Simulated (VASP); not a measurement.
# BeZn15O15 (a cell with a defect) in VASP: single point with PBE

Aim: the single point of BeZn15O15 (a cell with a defect) with PBE.

All numbers are computed with VASP 6.6.1; they aren't measurements. Logs are shortened: lines on timing, memory, paths and dates and some standing lists are left out, and cuts for length are marked.

### 1 The cell of the first run

The cell holds a defect, 31 atoms: a = 6.560 Å, b = 6.560 Å, c = 10.588 Å, α = 90.00°, β = 90.00°, γ = 120.00°.

### 2 Single point, PBE

INCAR reads:

```
SYSTEM = BeZn15O15
PREC     = Accurate       ! precision mode
ENCUT    = 520            ! plane-wave cutoff, eV
EDIFF    = 1E-6           ! SCF threshold, eV
ISMEAR   = -1             ! smearing method
SIGMA    = 0.01           ! smearing width, eV
LREAL    = Auto         
LASPH    = .TRUE.         ! aspherical terms in the spheres
NELM     = 120            ! most SCF steps
ALGO     = Normal         ! electronic algorithm
ISIF     = 2              ! what is computed and relaxed
LWAVE    = .FALSE.        ! write WAVECAR
LCHARG   = .FALSE.        ! write CHGCAR
GGA      = PE             ! functional
NBANDS   = 157            ! bands
GGA_COMPAT= .FALSE.
```

KPOINTS reads:

```
Automatic mesh
0
Gamma
  2 2 2
  0.5 0.5 0.5
```

POSCAR reads:

```
BeZn15O15
1.0
    6.5598299800      0.0000000000      0.0000000000
   -3.2799149900      5.6809794100      0.0000000000
    0.0000000000      0.0000000000     10.5880969600
Zn O Be
15 15 1
Direct
    0.2964015200      0.1466160100      0.2774647000
    0.1632789000      0.3327550600      0.0003924100
    0.3554380400      0.1766528300      0.7401543600
    0.1746199000      0.3047840800      0.4865169700
    0.3229926800      0.6599135700      0.2504137200
    0.1631083700      0.8367897300      0.0006224600
    0.3381678400      0.6672817800      0.7449531800
    0.1773055400      0.8713534100      0.4875899700
    0.8153420800      0.1652032000      0.2566572500
    0.6564889300      0.3313021500      0.0051205900
    0.8480307800      0.1711546900      0.7469474200
    0.8157261500      0.6462973000      0.2577725400
    0.6637805400      0.8343456000      0.0012136700
    0.8487627300      0.6750082000      0.7463743200
    0.6612897000      0.8307713500      0.5008410300
    0.1486457400      0.3244522700      0.1913786000
    0.3318745600      0.1677102000      0.9322088100
    0.1788603200      0.3356110800      0.6815836900
    0.3268887800      0.6636302100      0.4416950500
    0.1483839900      0.8234480100      0.1917990200
    0.3303360900      0.6672363400      0.9380338900
    0.1808034900      0.8434568400      0.6805665000
    0.8158326000      0.1912289400      0.4515095600
    0.6294409000      0.3134388900      0.1966669800
    0.8285044600      0.1686228900      0.9378355700
    0.6935531600      0.3476353800      0.6668783400
    0.8193176400      0.6261913300      0.4525290200
    0.6610333700      0.8298861800      0.1951452400
    0.8286816400      0.6631873000      0.9373016200
    0.6753748900      0.8374495300      0.6897834800
    0.7666047800      0.3848138700      0.5188144100
```

Potentials or basis: VASP PAW PBE potentials, release 64 (Zn, O, Be).

On the command line:

```sh
$ cat potpaw_PBE.64/Zn/POTCAR potpaw_PBE.64/O/POTCAR potpaw_PBE.64/Be/POTCAR > POTCAR
$ mpirun -np 1 vasp_std > vasp.out
```

OUTCAR:

```text
SYSTEM = BeZn15O15
   PREC = Accurate
   ENCUT = 520
   EDIFF = 1E-6
   ISMEAR = -1
   LREAL = Auto
   LASPH = .TRUE.
   NELM = 120
   ISIF = 2
   GGA = PE

 ion  position               nearest neighbor table
   1  0.296  0.147  0.277-  20 2.05  16 2.06  24 2.08   8 2.72   4 2.73
   2  0.163  0.333  0.000-  21 2.01  25 2.01  16 2.02  17 2.03
   3  0.355  0.177  0.740-  22 2.00  18 2.01  17 2.04  26 2.07
   4  0.175  0.305  0.487-  18 2.07  19 2.10  23 2.12   1 2.73   8 2.85
   5  0.323  0.660  0.250-  16 2.01  28 2.01  20 2.02  19 2.03
   6  0.163  0.837  0.001-  17 2.01  29 2.02  21 2.02  20 2.03
   7  0.338  0.667  0.745-  18 2.00  30 2.00  22 2.01  21 2.04
   8  0.177  0.871  0.488-  22 2.05  19 2.10  27 2.11   1 2.72   4 2.85
   9  0.815  0.165  0.257-  24 2.01  28 2.02  16 2.02  23 2.07
  10  0.656  0.331  0.005-  17 2.00  29 2.02  25 2.03  24 2.03
  11  0.848  0.171  0.747-  30 1.99  18 2.00  25 2.02  26 2.06
  12  0.816  0.646  0.258-  24 2.00  20 2.02  28 2.04  27 2.07
  13  0.664  0.834  0.001-  21 2.01  25 2.01  29 2.03  28 2.05
  14  0.849  0.675  0.746-  30 2.00  22 2.01  29 2.02  26 2.04
[... 14 lines left out ...]
  29  0.829  0.663  0.937-   6 2.02  10 2.02  14 2.02  13 2.03
  30  0.675  0.837  0.690-  11 1.99  14 2.00  15 2.00   7 2.00
  31  0.767  0.385  0.519-  27 1.60  26 1.62  23 1.62

  LATTYP: Found a hexagonal cell.
 ALAT       =     6.5598299800
 C/A-ratio  =     1.6140810040

  Lattice vectors:

 A1 = (   6.5598299800,   0.0000000000,   0.0000000000)
 A2 = (  -3.2799149900,   5.6809794100,   0.0000000000)
 A3 = (   0.0000000000,   0.0000000000,  10.5880969600)

Analysis of symmetry for initial positions (statically):
=====================================================================
 Subroutine PRICEL returns:
 Original cell was already a primitive cell.

 Routine SETGRP: Setting up the symmetry group for a
 hexagonal supercell.

 Subroutine GETGRP returns: Found  1 space group operations
 (whereof  1 operations were pure point group operations)
 out of a pool of 24 trial point group operations.

The static configuration has the point symmetry C_1 .

Analysis of symmetry for dynamics (positions and initial velocities):
=====================================================================
 Subroutine PRICEL returns:
 Original cell was already a primitive cell.

 Routine SETGRP: Setting up the symmetry group for a
 hexagonal supercell.

 Subroutine GETGRP returns: Found  1 space group operations
 (whereof  1 operations were pure point group operations)
 out of a pool of 24 trial point group operations.

The dynamic configuration has the point symmetry C_1 .

 Subroutine INISYM returns: Found  1 space group operations
 (whereof  1 operations are pure point group operations),
 and found     1 'primitive' translations

----------------------------------------------------------------------------------------

                                     Primitive cell

  volume of cell :     394.5788

  direct lattice vectors                    reciprocal lattice vectors
     6.559829980  0.000000000  0.000000000     0.152442975  0.088012993  0.000000000
    -3.279914990  5.680979410  0.000000000     0.000000000  0.176025986  0.000000000
     0.000000000  0.000000000 10.588096960     0.000000000  0.000000000  0.094445678

  length of vectors
     6.559829980  6.559829982 10.588096960     0.176025986  0.176025986  0.094445678

  position of ions in fractional coordinates (direct lattice)
     0.296401520  0.146616010  0.277464700
     0.163278900  0.332755060  0.000392410
     0.355438040  0.176652830  0.740154360
     0.174619900  0.304784080  0.486516970
     0.322992680  0.659913570  0.250413720
     0.163108370  0.836789730  0.000622460
[... 23 lines left out ...]
     0.675374890  0.837449530  0.689783480
     0.766604780  0.384813870  0.518814410

  ion indices of the primitive-cell ions
   primitive index   ion index
                 1           1
                 2           2
                 3           3
                 4           4
                 5           5
                 6           6
[... 23 lines left out ...]
                30          30
                31          31

----------------------------------------------------------------------------------------

 KPOINTS: Automatic mesh

Automatic generation of k-mesh.
 Grid dimensions read from file:
 generate k-points for:    2    2    2

 Generating k-lattice:

  Cartesian coordinates                     Fractional coordinates (reciprocal lattice)
     0.076221488  0.044006496  0.000000000     0.500000000  0.000000000  0.000000000
     0.000000000  0.088012993  0.000000000     0.000000000  0.500000000  0.000000000
     0.000000000  0.000000000  0.047222839     0.000000000  0.000000000  0.500000000

  Length of vectors
     0.088012993  0.088012993  0.047222839

  Shift w.r.t. Gamma in fractional coordinates (k-lattice)
     0.500000000  0.500000000  0.500000000

 Subroutine IBZKPT returns following result:
 ===========================================

 Found     12 irreducible k-points:

 Following reciprocal coordinates:
            Coordinates               Weight
  0.250000  0.250000  0.250000      2.000000
 -0.250000  0.500000  0.250000      2.000000
  0.500000  0.250000  0.250000      2.000000
 -0.250000 -0.250000  0.250000      2.000000
  0.250000  0.500000  0.250000      2.000000
  0.500000 -0.250000  0.250000      2.000000
 -0.250000  0.250000  0.250000      2.000000
 -0.250000  0.000000  0.250000      2.000000
  0.000000 -0.250000  0.250000      2.000000
  0.250000 -0.250000  0.250000      2.000000
  0.250000 -0.000000  0.250000      2.000000
  0.000000  0.250000  0.250000      2.000000
   k-points           NKPTS =     12   k-points in BZ     NKDIM =     12   number of bands    NBANDS=    157
   number of dos      NEDOS =    301   number of ions     NIONS =     31
   total plane-waves  NPLWV = 200000
   dimension x,y,z NGX =    50 NGY =   50 NGZ =   80
   dimension x,y,z NGXF=   100 NGYF=  100 NGZF=  160
   ions per type =              15  15   1
   NGX,Y,Z   is equivalent  to a cutoff of  12.67, 12.67, 12.56 a.u.
   NGXF,Y,Z  is equivalent  to a cutoff of  25.34, 25.34, 25.12 a.u.
 SYSTEM =  BeZn15O15
   PREC   = accura    normal or accurate (medium, high low for compatibility)
   ISTART =      0    job   : 0-new  1-cont  2-samecut
   ICHARG =      2    charge: 1-file 2-atom 10-const
   ISPIN  =      1    spin polarized calculation?
   LNONCOLLINEAR =      F non collinear calculations
   LSORBIT =      F    spin-orbit coupling
   LASPH  =      T    aspherical Exc in radial PAW
   ENCUT  =  520.0 eV  38.22 Ry    6.18 a.u.  12.20 12.20 19.69*2*pi/ulx,y,z
   NELM   =    120;   NELMIN=  2; NELMDL= -5     # of ELM steps
   EDIFF  = 0.1E-05   stopping-criterion for ELM
   LREAL  =      T    real-space projection
   EDIFFG = 0.1E-04   stopping-criterion for IOM
   NSW    =      0    number of steps for IOM
   IBRION =     -1    ionic relax: 0-MD 1-quasi-New 2-CG
   NFREE  =      0    steps in history (QN), initial steepest desc. (CG)
   ISIF   =      2    stress and relaxation
   ISYM   =      2    0-nonsym 1-usesym 2-fastsym
   POTIM  = 0.5000    time-step for ionic-motion
   TEBEG  =    0.0;   TEEND  =   0.0 temperature during run
   PSTRESS=    0.0 pullay stress
   NELECT =     272.0000    total number of electrons
   NUPDOWN=      -1.0000    fix difference up-down
   EMIN   =  10.00;   EMAX   =-10.00  energy-range for DOS
   EFERMI =   0.00;   METHOD = LEGACY
   ISMEAR =    -1;   SIGMA  =   0.01  broadening in eV -4-tet -1-fermi 0-gaus
   EFERMI_NEDOS =   21; number of points for ismear=-14 and -15
   IALGO  =     38    algorithm
   IMIX   =      4    mixing-type and parameters
     AMIX     =   0.40;   BMIX     =  1.00
     AMIX_MAG =   1.60;   BMIX_MAG =  1.00
  volume/ion in A,a.u.               =      12.73        85.90
  Fermi-wavevector in a.u.,A,eV,Ry     =   1.446172  2.732868 28.455401  2.091413
  Thomas-Fermi vector in A             =   2.564271
   LORBIT       =      0    0 simple, 1 ext, 2 COOP (PROOUT), +10 PAW based schemes
   GGA     = PE    functional components
   LHFCALC =     F    Hartree Fock is set to
   AEXX    =    0.0000 exact exchange contribution
   IVDW    =     0    specifies the selected vdW correction
   LEPSILON=     F    determine dielectric tensor
   LRPA    =     F    only Hartree local field effects (RPA)
 non-spin polarized calculation
  energy-cutoff  :      520.00
  volume of cell :      394.58
 maximum number of plane-waves:     10633
 NGX is ok and might be reduce to    50
   NGX = 25   NGY = 25   NGZ = 39

 number of electron     272.0000044 magnetization

 Free energy of the ion-electron system (eV)
  ---------------------------------------------------
  ext. energy  EPLUGINS =         0.00000000
  ---------------------------------------------------
  free energy    TOTEN  =      -138.83798784 eV

  energy without entropy =     -138.83798784  energy(sigma->0) =     -138.83798784

 E-fermi :   1.3531     XC(G=0): -10.5165

 val. band max:        1.0822787345   @ k =  -0.2500   0.5000   0.2500
 cond. band min:       2.8867292044   @ k =  -0.2500   0.0000   0.2500
 fundamental gap:      1.8044504700
 Fermi energy:         1.3531356199

 k-point     1 :       0.2500    0.2500    0.2500
  band No.  band energies     occupation
      1     -16.8460      2.00000
      2     -16.5946      2.00000
      3     -16.5528      2.00000
      4     -16.4914      2.00000
      5     -16.4056      2.00000
      6     -16.3842      2.00000
[... 140 lines left out ...]
    147       6.9217      0.00000
    148       7.2404      0.00000

 k-point     2 :      -0.2500    0.5000    0.2500
  band No.  band energies     occupation
      1     -16.8286      2.00000
      2     -16.6358      2.00000
      3     -16.5552      2.00000
      4     -16.4612      2.00000
      5     -16.4174      2.00000
      6     -16.3956      2.00000
[... 1650 lines left out ...]
    147       6.7067      0.00000
    148       6.7799      0.00000
 [bands above 148 left out]

------------------------ aborting loop because EDIFF is reached ----------------------------------------

  FORCE on cell =-STRESS in cart. coord.  units (eV):
  Direction    XX          YY          ZZ          XY          YZ          ZX
  --------------------------------------------------------------------------------------
  -------------------------------------------------------------------------------------
  Total       -7.6509280    -10.5622224    -12.6901567      3.3838600      1.6891755      2.8888080
  in kB      -31.0664043    -42.8876432    -51.5280681     13.7400800      6.8588555     11.7299334
  external PRESSURE =     -41.8273719 kB  Pullay stress =       0.0000000 kB

 VOLUME and BASIS-vectors are now :
 -----------------------------------------------------------------------------
  energy-cutoff  :      520.00
  volume of cell :      394.58
      direct lattice vectors                 reciprocal lattice vectors
     6.559829980  0.000000000  0.000000000     0.152442975  0.088012993  0.000000000
    -3.279914990  5.680979410  0.000000000     0.000000000  0.176025986  0.000000000
     0.000000000  0.000000000 10.588096960     0.000000000  0.000000000  0.094445678

 POSITION                                       TOTAL-FORCE (eV/Angst)
 -----------------------------------------------------------------------------------
      1.46346      0.83292      2.93782         0.024132      0.068317     -0.073819
     -0.02033      1.89037      0.00415         0.059317     -0.039534      0.018930
      1.75221      1.00356      7.83683        -0.025343      0.040380      0.071486
      0.14581      1.73147      5.15129         0.009649      0.106295      0.115048
     -0.04568      3.74896      2.65140        -0.046389      0.035755      0.038838
     -1.67464      4.75379      0.00659         0.050824     -0.023701      0.032991
[... 23 lines left out ...]
      1.68358      4.75753      7.30349         0.032553     -0.014885     -0.060890
      3.76664      2.18612      5.49326        -0.100860     -0.244057      0.038207
 -----------------------------------------------------------------------------------
    total drift:                               -0.006521      0.002900     -0.002438

  FREE ENERGIE OF THE ION-ELECTRON SYSTEM (eV)
  ---------------------------------------------------
  free  energy   TOTEN  =      -138.8379878380 eV

  energy  without entropy=     -138.8379878380  energy(sigma->0) =     -138.83798784
```

Wall time 24 min (1 thread of Intel Xeon Platinum 8559C (Emerald Rapids), shared host); peak memory 0.74 GiB.

Results:

```
Free energy            : -138.8380 eV
Pressure               : -4.2 GPa
Largest force          : 0.267 eV/Å
Band gap on the k mesh : 1.80 eV
```

Forces on the atoms (eV/Å):
```
Zn   0.024  0.068 -0.074
Zn   0.059 -0.040  0.019
Zn  -0.025  0.040  0.071
Zn   0.010  0.106  0.115
Zn  -0.046  0.036  0.039
Zn   0.051 -0.024  0.033
Zn  -0.057  0.038  0.062
Zn   0.084 -0.032  0.034
Zn  -0.061  0.025  0.035
Zn   0.055 -0.030  0.053
Zn  -0.093  0.042  0.058
Zn  -0.074  0.009 -0.014
Zn   0.054 -0.021  0.030
Zn  -0.039  0.009  0.075
Zn  -0.041 -0.016  0.045
O    0.039 -0.053  0.024
O   -0.040  0.008 -0.062
O    0.080 -0.027 -0.135
O    0.083  0.005 -0.062
O    0.011  0.001 -0.002
O   -0.029  0.010 -0.036
O    0.013  0.011 -0.012
O   -0.008  0.038  0.029
O    0.011  0.043 -0.038
O   -0.023  0.014 -0.037
O    0.084 -0.030 -0.130
O   -0.106  0.048 -0.080
O    0.072 -0.044  0.003
O   -0.018  0.024 -0.018
O    0.033 -0.015 -0.061
Be  -0.101 -0.244  0.038
```

Caveat: the k points lie up to 0.55 Å⁻¹ apart.
